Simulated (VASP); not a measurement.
# Fe (Fmmm) in VASP: single point with r2SCAN

Aim: the single point of Fe with r2SCAN.

Everything below comes from runs of VASP 6.6.1. Logs are shortened: lines on timing, memory, paths and dates and some standing lists are left out, and cuts for length are marked.

## Step 1: The cell of the first run

Symmetry: Fmmm, No. 69, orthorhombic system. The conventional cell has a = 2.997 Å, b = 3.883 Å, c = 3.930 Å, α = 90.00°, β = 90.00°, γ = 90.00°. Within 3.2 Å of Fe (site symmetry mmm) lie 14 Fe at 2.45 to 3.00 Å.

## Step 2: Single point, r2SCAN, collinear spin, antiferromagnetic start

File POSCAR:

```
Fe
1.0
   -1.4984397099      0.0000000000      1.9651051623
    1.4984397099      0.0000000000      1.9651051623
    0.0000000000      3.8834793812      0.0000000000
Fe
2
Direct
    0.0000000000      0.0000000000      0.0000000000
    0.5000000000      0.5000000000      0.5000000000
```

File INCAR.step1:

```
ALGO = Normal
EDIFF = 1E-4
ENCUT = 520
GGA = PE
ISMEAR = -1
ISPIN = 2
LASPH = T
LCHARG = F
LMAXMIX = 4
LREAL = F
LWAVE = T
MAGMOM = 3 -3
NBANDS = 19
NELM = 150
PREC = Accurate
SIGMA = 0.1
```

File INCAR.step2:

```
ALGO = Normal
EDIFF = 1E-7
ENCUT = 520
ISIF = 2
ISMEAR = -1
ISPIN = 2
ISTART = 1
LASPH = T
LCHARG = F
LMAXMIX = 4
LMIXTAU = T
LORBIT = 11
LREAL = F
LWAVE = F
MAGMOM = 3 -3
METAGGA = R2SCAN
NBANDS = 19
NELM = 150
PREC = Accurate
SIGMA = 0.1
```

File KPOINTS:

```
k-points
0
Gamma
  11 11 7
```

Potentials or basis: VASP PAW PBE potentials, release 64 (Fe).

The run is started by

```console
$ cat potpaw_PBE.64/Fe/POTCAR > POTCAR
$ cp INCAR.step1 INCAR
$ mpirun -np 1 vasp_std > vasp.out
$ cp INCAR.step2 INCAR
$ mpirun -np 1 vasp_std > vasp.out
```

OUTCAR:

```text
EDIFF = 1E-7
   ENCUT = 520
   ISIF = 2
   ISMEAR = -1
   ISPIN = 2
   ISTART = 1
   LASPH = T
   LORBIT = 11
   LREAL = F
   METAGGA = R2SCAN
   NELM = 150
   PREC = Accurate

 ion  position               nearest neighbor table
   1  0.000  0.000  0.000-   2 2.45   2 2.45   2 2.45   2 2.45   2 2.76   2 2.76   2 2.76   2 2.76

   2  0.500  0.500  0.500-   1 2.45   1 2.45   1 2.45   1 2.45   1 2.76   1 2.76   1 2.76   1 2.76

  LATTYP: Found a base centered orthorhombic cell.
 ALAT       =     2.9968794198
 B/A-ratio  =     1.3114342535
 C/A-ratio  =     1.2958410524

  Lattice vectors:

 A1 = (  -1.4984397099,   0.0000000000,  -1.9651051623)
 A2 = (  -1.4984397099,   0.0000000000,   1.9651051623)
 A3 = (   0.0000000000,   3.8834793812,   0.0000000000)

Analysis of symmetry for initial positions (statically):
=====================================================================
 Subroutine PRICEL returns following result:

  LATTYP: Found a face centered orthorhombic cell.
 ALAT       =     2.9968794198
 B/A-ratio  =     1.2958410524
 C/A-ratio  =     1.3114342535
[... 12 lines left out ...]
 Subroutine GETGRP returns: Found  8 space group operations
 (whereof  8 operations were pure point group operations)
 out of a pool of  8 trial point group operations.

The static configuration has the point symmetry D_2h.

Analysis of symmetry for dynamics (positions and initial velocities):
=====================================================================
 Subroutine PRICEL returns following result:

  LATTYP: Found a face centered orthorhombic cell.
 ALAT       =     2.9968794198
 B/A-ratio  =     1.2958410524
 C/A-ratio  =     1.3114342535
[... 12 lines left out ...]
 Subroutine GETGRP returns: Found  8 space group operations
 (whereof  8 operations were pure point group operations)
 out of a pool of  8 trial point group operations.

The dynamic configuration has the point symmetry D_2h.

Analysis of structural, dynamic, and magnetic symmetry:
=====================================================================
 Subroutine PRICEL returns following result:

  LATTYP: Found a face centered orthorhombic cell.
 ALAT       =     2.9968794198
 B/A-ratio  =     1.2958410524
 C/A-ratio  =     1.3114342535
[... 12 lines left out ...]
 Subroutine GETGRP returns: Found  8 space group operations
 (whereof  8 operations were pure point group operations)
 out of a pool of  8 trial point group operations.

The overall configuration has the point symmetry D_2h.

 Subroutine INISYM returns: Found  8 space group operations
[... 116 lines left out ...]
  volume/ion in A,a.u.               =      11.44        77.17
  Fermi-wavevector in a.u.,A,eV,Ry     =   1.453303  2.746344 28.736719  2.112089
  Thomas-Fermi vector in A             =   2.570585
   LORBIT       =     11    0 simple, 1 ext, 2 COOP (PROOUT), +10 PAW based schemes
   METAGGA = R2SCAN    functional components
   LHFCALC =     F    Hartree Fock is set to
   AEXX    =    0.0000 exact exchange contribution
   IVDW    =     0    specifies the selected vdW correction
   LEPSILON=     F    determine dielectric tensor
   LRPA    =     F    only Hartree local field effects (RPA)
 spin polarized calculation
  energy-cutoff  :      520.00
  volume of cell :       22.87
 maximum number of plane-waves:       653
   NGX =  9   NGY =  9   NGZ = 15

 number of electron      16.0000011 magnetization       0.0000000

 number of electron      16.0000011 magnetization      -0.0000000

 Free energy of the ion-electron system (eV)
  ---------------------------------------------------
  ext. energy  EPLUGINS =         0.00000000
  ---------------------------------------------------
  free energy    TOTEN  =       -28.02317959 eV

  energy without entropy =      -27.94213416  energy(sigma->0) =      -27.98265687

 E-fermi :   6.1206     XC(G=0): -14.2225

 val. band max:        6.1201575525   @ k =   0.4545   0.3636   0.0000
 cond. band min:       6.1227377260   @ k =   0.2727   0.0909   0.1429
 fundamental gap:      0.0025801735
 Fermi energy:         6.1206207760

 spin component 1

 k-point     1 :       0.0000    0.0000    0.0000
  band No.  band energies     occupation
      1      -3.1919      1.00000
      2       0.7794      1.00000
      3       2.0638      1.00000
      4       3.3320      1.00000
      5       3.8661      1.00000
      6       3.8770      1.00000
[... 517 lines left out ...]
     18      27.0797      0.00000
     19      29.2837      0.00000

 [... further k-points ...]

 spin component 2

 k-point     1 :       0.0000    0.0000    0.0000
  band No.  band energies     occupation
      1      -3.1919      1.00000
      2       0.7794      1.00000
      3       2.0638      1.00000
      4       3.3320      1.00000
      5       3.8661      1.00000
      6       3.8770      1.00000
[... 517 lines left out ...]
     18      27.0797      0.00000
     19      29.2837      0.00000

 [... further k-points ...]

------------------------ aborting loop because EDIFF is reached ----------------------------------------

  FORCE on cell =-STRESS in cart. coord.  units (eV):
  Direction    XX          YY          ZZ          XY          YZ          ZX
  --------------------------------------------------------------------------------------
  -------------------------------------------------------------------------------------
  Total        0.2910225      1.3920767     -1.2464430      0.0000000      0.0000000      0.0000000
  in kB       20.3873659     97.5208962    -87.3186368      0.0000000      0.0000000      0.0000000
  external PRESSURE =      10.1965418 kB  Pullay stress =       0.0000000 kB

 VOLUME and BASIS-vectors are now :
 -----------------------------------------------------------------------------
  energy-cutoff  :      520.00
  volume of cell :       22.87
      direct lattice vectors                 reciprocal lattice vectors
    -1.498439710  0.000000000  1.965105162    -0.333680426  0.000000000  0.254439309
     1.498439710  0.000000000  1.965105162     0.333680426  0.000000000  0.254439309
     0.000000000  3.883479381  0.000000000     0.000000000  0.257501045  0.000000000

 POSITION                                       TOTAL-FORCE (eV/Angst)
 -----------------------------------------------------------------------------------
      0.00000      0.00000      0.00000        -0.000000      0.000000     -0.000000
      0.00000      1.94174      1.96511         0.000000     -0.000000      0.000000
 -----------------------------------------------------------------------------------
    total drift:                               -0.000000     -0.000000     -0.000000

  FREE ENERGIE OF THE ION-ELECTRON SYSTEM (eV)
  ---------------------------------------------------
  free  energy   TOTEN  =       -28.0231795888 eV

  energy  without entropy=      -27.9421341579  energy(sigma->0) =      -27.98265687

 total charge

# of ion       s       p       d       tot
------------------------------------------
    1        0.504   0.595   6.163   7.262
    2        0.504   0.595   6.163   7.262
--------------------------------------------------
tot          1.009   1.190  12.325  14.524

 magnetization (x)

# of ion       s       p       d       tot
------------------------------------------
    1        0.032   0.047   2.406   2.484
    2       -0.032  -0.047  -2.406  -2.484
--------------------------------------------------
tot          0.000   0.000   0.000   0.000
```

OUTCAR.step1:

```text
EDIFF = 1E-4
   ENCUT = 520
   GGA = PE
   ISMEAR = -1
   ISPIN = 2
   LASPH = T
[... 1334 lines left out ...]
 -----------------------------------------------------------------------------------
      0.00000      0.00000      0.00000         0.000000      0.000000     -0.000000
      0.00000      1.94174      1.96511        -0.000000     -0.000000      0.000000
 -----------------------------------------------------------------------------------
    total drift:                               -0.000000     -0.000000     -0.000000

  FREE ENERGIE OF THE ION-ELECTRON SYSTEM (eV)
  ---------------------------------------------------
  free  energy   TOTEN  =       -16.1536582909 eV

  energy  without entropy=      -16.0574461089  energy(sigma->0) =      -16.10555220
```

Run time: 3.5 min. Hardware: 1 thread of AMD EPYC 9R45 (Zen 5), shared host; peak memory 0.18 GiB.

Results:

- Free energy: -28.0232 eV
- Pressure: 1.0 GPa
- Band gap on the k mesh: zero (filled and empty bands overlap)
- Net moment: 0.00 μB per cell
- Site moments: Fe +2.48, -2.48 μB
- Valence electrons inside the program's atomic spheres: Fe 7.26

Caveat: the stress differs along the axes, from -9 to 10 GPa; the antiferromagnetic order is the one typed at the start, and another may lie lower; the PAW data sets were made with another functional, which shifts forces and pressure a little.
